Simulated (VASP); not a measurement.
# SnS (Fm-3m) in VASP: single point with HSE06

Aim: the single point of SnS with HSE06.

Everything below comes from runs of VASP 6.6.1. Logs are shortened: lines on timing, memory, paths and dates and some standing lists are left out, and cuts for length are marked.

**1. The cell of the first run**

The structure is cubic, space group Fm-3m (No. 225). Conventional cell: a = 5.800 Å, b = 5.800 Å, c = 5.800 Å, α = 90.00°, β = 90.00°, γ = 90.00°. Sn (site symmetry m-3m) has 6 S at 2.90 Å within 3.8 Å. Within 3.8 Å of S (site symmetry m-3m) lie 6 Sn at 2.90 Å.

**2. Single point, HSE06, spin-orbit coupling, no magnetisation**

POSCAR

```
SnS
1.0
    0.0000000000      2.9000000000      2.9000000000
    2.9000000000      0.0000000000      2.9000000000
    2.9000000000      2.9000000000      0.0000000000
Sn S
1 1
Direct
    0.5000000000      0.5000000000      0.5000000000
    0.0000000000      0.0000000000      0.0000000000
```

INCAR.step1

```
SYSTEM = SnS
  PREC = Accurate
  ENCUT = 520
  EDIFF = 1E-5
  ISMEAR = 0
  SIGMA = 0.02
  LREAL = .False.
  LASPH = .True.
  NELM = 60
  ALGO = Normal
  ISIF = 2
  LWAVE = .True.
  LCHARG = .False.
  LNONCOLLINEAR = .True.
  MAGMOM = 0 0 0 0 0 0
  LORBIT = 11
  LSORBIT = .True.
  GGA_COMPAT = .False.
  NBANDS = 32
  GGA = PE
  KPAR = 4
```

INCAR.step2

```
SYSTEM = SnS
  PREC = Accurate
  ENCUT = 520
  EDIFF = 1E-6
  ISMEAR = 0
  SIGMA = 0.02
  LREAL = .False.
  LASPH = .True.
  NELM = 60
  ALGO = Normal
  ISIF = 2
  LWAVE = .False.
  LCHARG = .False.
  LNONCOLLINEAR = .True.
  MAGMOM = 0 0 0 0 0 0
  LORBIT = 11
  LSORBIT = .True.
  GGA_COMPAT = .False.
  GGA = PE
  LHFCALC = .True.
  HFSCREEN = 0.2
  PRECFOCK = Fast
  NBANDS = 32
  ISTART = 1
  KPAR = 4
```

KPOINTS

```
Automatic mesh
0
Gamma
  6 6 6
  0 0 0
```

Potentials or basis: VASP PAW PBE potentials, release 64 (Sn_d, S).

Command:

```console
> cat potpaw_PBE.64/Sn_d/POTCAR potpaw_PBE.64/S/POTCAR > POTCAR
> cp INCAR.step1 INCAR
> mpirun -np 4 vasp_ncl > vasp.out
> cp INCAR.step2 INCAR
> mpirun -np 4 vasp_ncl > vasp.out
```

OUTCAR:

```text
SYSTEM = SnS
   PREC = Accurate
   ENCUT = 520
   EDIFF = 1E-6
   ISMEAR = 0
   LREAL = .False.
   LASPH = .True.
   NELM = 60
   ISIF = 2
   LNONCOLLINEAR = .True.
   LORBIT = 11
   LSORBIT = .True.
   GGA = PE
   LHFCALC = .True.
   HFSCREEN = 0.2
   PRECFOCK = Fast
   ISTART = 1

 ion  position               nearest neighbor table
   1  0.500  0.500  0.500-   2 2.90   2 2.90   2 2.90   2 2.90   2 2.90   2 2.90
   2  0.000  0.000  0.000-   1 2.90   1 2.90   1 2.90   1 2.90   1 2.90   1 2.90

  LATTYP: Found a face centered cubic cell.
 ALAT       =     5.8000000000

  Lattice vectors:

 A1 = (   0.0000000000,   2.9000000000,   2.9000000000)
 A2 = (   2.9000000000,   0.0000000000,   2.9000000000)
 A3 = (   2.9000000000,   2.9000000000,   0.0000000000)

Analysis of symmetry for initial positions (statically):
=====================================================================
 Subroutine PRICEL returns:
 Original cell was already a primitive cell.

 Routine SETGRP: Setting up the symmetry group for a
 face centered cubic supercell.

 Subroutine GETGRP returns: Found 48 space group operations
 (whereof 48 operations were pure point group operations)
 out of a pool of 48 trial point group operations.

The static configuration has the point symmetry O_h .

Analysis of symmetry for dynamics (positions and initial velocities):
=====================================================================
 Subroutine PRICEL returns:
 Original cell was already a primitive cell.

 Routine SETGRP: Setting up the symmetry group for a
 face centered cubic supercell.

 Subroutine GETGRP returns: Found 48 space group operations
 (whereof 48 operations were pure point group operations)
 out of a pool of 48 trial point group operations.

The dynamic configuration has the point symmetry O_h .

Analysis of structural, dynamic, and magnetic symmetry:
=====================================================================
 Subroutine PRICEL returns:
 Original cell was already a primitive cell.

 Routine SETGRP: Setting up the symmetry group for a
 face centered cubic supercell.

 Subroutine GETGRP returns: Found 48 space group operations
 (whereof 48 operations were pure point group operations)
 out of a pool of 48 trial point group operations.

The overall configuration has the point symmetry O_h .

 Subroutine INISYM returns: Found 48 space group operations
 (whereof 48 operations are pure point group operations),
 and found     1 'primitive' translations

----------------------------------------------------------------------------------------

                                     Primitive cell

  volume of cell :      48.7780

  direct lattice vectors                    reciprocal lattice vectors
     0.000000000  2.900000000  2.900000000    -0.172413793  0.172413793  0.172413793
     2.900000000  0.000000000  2.900000000     0.172413793 -0.172413793  0.172413793
     2.900000000  2.900000000  0.000000000     0.172413793  0.172413793 -0.172413793

  length of vectors
     4.101219331  4.101219331  4.101219331     0.298629450  0.298629450  0.298629450

  position of ions in fractional coordinates (direct lattice)
     0.500000000  0.500000000  0.500000000
     0.000000000  0.000000000  0.000000000

  ion indices of the primitive-cell ions
   primitive index   ion index
                 1           1
                 2           2

----------------------------------------------------------------------------------------

 KPOINTS: Automatic mesh

Automatic generation of k-mesh.
 Grid dimensions read from file:
 generate k-points for:    6    6    6

 Generating k-lattice:

  Cartesian coordinates                     Fractional coordinates (reciprocal lattice)
    -0.028735632  0.028735632  0.028735632     0.166666667  0.000000000  0.000000000
     0.028735632 -0.028735632  0.028735632     0.000000000  0.166666667  0.000000000
     0.028735632  0.028735632 -0.028735632     0.000000000  0.000000000  0.166666667
[... 76 lines left out ...]
   ENCUT4O =  -1.0   cutoff for four orbital integrals eV
   NKREDX  =     1    reduce k-point grid by
   NKREDY  =     1    reduce k-point grid by
   NKREDZ  =     1    reduce k-point grid by
   AEXX    =    0.2500 exact exchange contribution
   HFSCREEN=    0.2000 screening length (either q_TF or 0.3 A-1)
   HFSCREENC=   0.2000 screening length for correlation (either q_TF or 0.3 A-1)
   ENCUTFOCK=  -1.0 apply spherical cutoff to Coloumb kernel
   IVDW    =     0    specifies the selected vdW correction
   LEPSILON=     F    determine dielectric tensor
   LRPA    =     F    only Hartree local field effects (RPA)
 Gauss-broadening in eV      SIGMA  =   0.02
  energy-cutoff  :      520.00
  volume of cell :       48.78
 maximum number of plane-waves:      2726
 NGX is ok and might be reduce to    32
  NGX = 18; NGY = 18; NGZ = 18

 number of electron      19.9999995 magnetization      -0.0000000     -0.0000000     -0.0000000

 number of electron      19.9999995 magnetization       0.0000000      0.0000000      0.0000000

 Free energy of the ion-electron system (eV)
  ---------------------------------------------------
  ext. energy  EPLUGINS =         0.00000000
  ---------------------------------------------------
  free energy    TOTEN  =       -10.49781023 eV

  energy without entropy =      -10.49781023  energy(sigma->0) =      -10.49781023

 E-fermi :   6.8757     XC(G=0):  -8.1566

 val. band max:        6.7025524722   @ k =   0.5000   0.0000   0.0000
 cond. band min:       7.1805778892   @ k =   0.5000   0.0000   0.0000
 fundamental gap:      0.4780254170
 Fermi energy:         6.8757123099

 k-point     1 :       0.0000    0.0000    0.0000
  band No.  band energies     occupation
      1     -18.1298      1.00000
      2     -18.1298      1.00000
      3     -18.1298      1.00000
      4     -18.1298      1.00000
      5     -17.0680      1.00000
      6     -17.0680      1.00000
[... 549 lines left out ...]
     31      18.7109      0.00000
     32      18.7109      0.00000

------------------------ aborting loop because EDIFF is reached ----------------------------------------

  FORCE on cell =-STRESS in cart. coord.  units (eV):
  Direction    XX          YY          ZZ          XY          YZ          ZX
  --------------------------------------------------------------------------------------
  -------------------------------------------------------------------------------------
  Total       -0.1125132     -0.1125132     -0.1125132      0.0000000      0.0000000     -0.0000000
  in kB       -3.6956430     -3.6956430     -3.6956430      0.0000000      0.0000000     -0.0000000
  external PRESSURE =      -3.6956430 kB  Pullay stress =       0.0000000 kB

 VOLUME and BASIS-vectors are now :
 -----------------------------------------------------------------------------
  energy-cutoff  :      520.00
  volume of cell :       48.78
      direct lattice vectors                 reciprocal lattice vectors
     0.000000000  2.900000000  2.900000000    -0.172413793  0.172413793  0.172413793
     2.900000000  0.000000000  2.900000000     0.172413793 -0.172413793  0.172413793
     2.900000000  2.900000000  0.000000000     0.172413793  0.172413793 -0.172413793

 POSITION                                       TOTAL-FORCE (eV/Angst)
 -----------------------------------------------------------------------------------
      2.90000      2.90000      2.90000         0.000000      0.000000      0.000000
      0.00000      0.00000      0.00000        -0.000000     -0.000000     -0.000000
 -----------------------------------------------------------------------------------
    total drift:                               -0.000000     -0.000000     -0.000000

  FREE ENERGIE OF THE ION-ELECTRON SYSTEM (eV)
  ---------------------------------------------------
  free  energy   TOTEN  =       -10.4978102276 eV

  energy  without entropy=      -10.4978102276  energy(sigma->0) =      -10.49781023

 Spin-Orbit-Coupling matrix elements

 Ion:    1  E_soc:     -0.0733679
 l=   1
     0.0000000    -0.0064596    -0.0064596
    -0.0064596     0.0000000    -0.0064596
    -0.0064596    -0.0064596     0.0000000
 l=   2
     0.0000000    -0.0011615     0.0000000    -0.0011615    -0.0046069
    -0.0011615     0.0000000    -0.0034552    -0.0011615    -0.0011517
     0.0000000    -0.0034552     0.0000000    -0.0034552     0.0000000
    -0.0011615    -0.0011615    -0.0034552     0.0000000    -0.0011517
    -0.0046069    -0.0011517     0.0000000    -0.0011517     0.0000000
 l=   3
     0.0000000     0.0000000     0.0000000     0.0000000     0.0000000     0.0000000     0.0000000
     0.0000000     0.0000000     0.0000000     0.0000000     0.0000000     0.0000000     0.0000000
     0.0000000     0.0000000     0.0000000     0.0000000     0.0000000     0.0000000     0.0000000
     0.0000000     0.0000000     0.0000000     0.0000000     0.0000000     0.0000000     0.0000000
     0.0000000     0.0000000     0.0000000     0.0000000     0.0000000     0.0000000     0.0000000
     0.0000000     0.0000000     0.0000000     0.0000000     0.0000000     0.0000000     0.0000000
     0.0000000     0.0000000     0.0000000     0.0000000     0.0000000     0.0000000     0.0000000

 Ion:    2  E_soc:     -0.0024043
 l=   1
     0.0000000    -0.0004007    -0.0004007
    -0.0004007     0.0000000    -0.0004007
    -0.0004007    -0.0004007     0.0000000
 l=   2
     0.0000000     0.0000000     0.0000000     0.0000000     0.0000000
     0.0000000     0.0000000     0.0000000     0.0000000     0.0000000
     0.0000000     0.0000000     0.0000000     0.0000000     0.0000000
     0.0000000     0.0000000     0.0000000     0.0000000     0.0000000
     0.0000000     0.0000000     0.0000000     0.0000000     0.0000000
 l=   3
     0.0000000     0.0000000     0.0000000     0.0000000     0.0000000     0.0000000     0.0000000
     0.0000000     0.0000000     0.0000000     0.0000000     0.0000000     0.0000000     0.0000000
     0.0000000     0.0000000     0.0000000     0.0000000     0.0000000     0.0000000     0.0000000
     0.0000000     0.0000000     0.0000000     0.0000000     0.0000000     0.0000000     0.0000000
     0.0000000     0.0000000     0.0000000     0.0000000     0.0000000     0.0000000     0.0000000
     0.0000000     0.0000000     0.0000000     0.0000000     0.0000000     0.0000000     0.0000000
     0.0000000     0.0000000     0.0000000     0.0000000     0.0000000     0.0000000     0.0000000

 total charge

# of ion       s       p       d       tot
------------------------------------------
    1        1.445   0.613  10.002  12.060
    2        1.357   2.320   0.000   3.677
--------------------------------------------------
tot          2.802   2.933  10.002  15.737

 magnetization (x)

# of ion       s       p       d       tot
------------------------------------------
    1        0.000   0.000  -0.000  -0.000
    2        0.000   0.000   0.000   0.000
--------------------------------------------------
tot          0.000   0.000  -0.000   0.000

 magnetization (y)

# of ion       s       p       d       tot
------------------------------------------
    1        0.000   0.000   0.000   0.000
    2       -0.000   0.000   0.000  -0.000
--------------------------------------------------
tot          0.000   0.000   0.000   0.000

 magnetization (z)

# of ion       s       p       d       tot
------------------------------------------
    1        0.000  -0.000  -0.000  -0.000
    2        0.000   0.000   0.000   0.000
--------------------------------------------------
tot          0.000  -0.000  -0.000  -0.000
```

Run time: 24 min. Hardware: 4 MPI ranks of Intel Xeon 6975P-C (Granite Rapids), shared host; peak memory 0.43 GiB.

What came out:

| Property | Result |
| --- | --- |
| Free energy | -10.4978 eV |
| Pressure | -0.4 GPa |
| Valence electrons inside the program's atomic spheres | Sn 12.06; S 3.68 |

Caveat: the PAW data sets were made with another functional, which shifts forces and pressure a little.
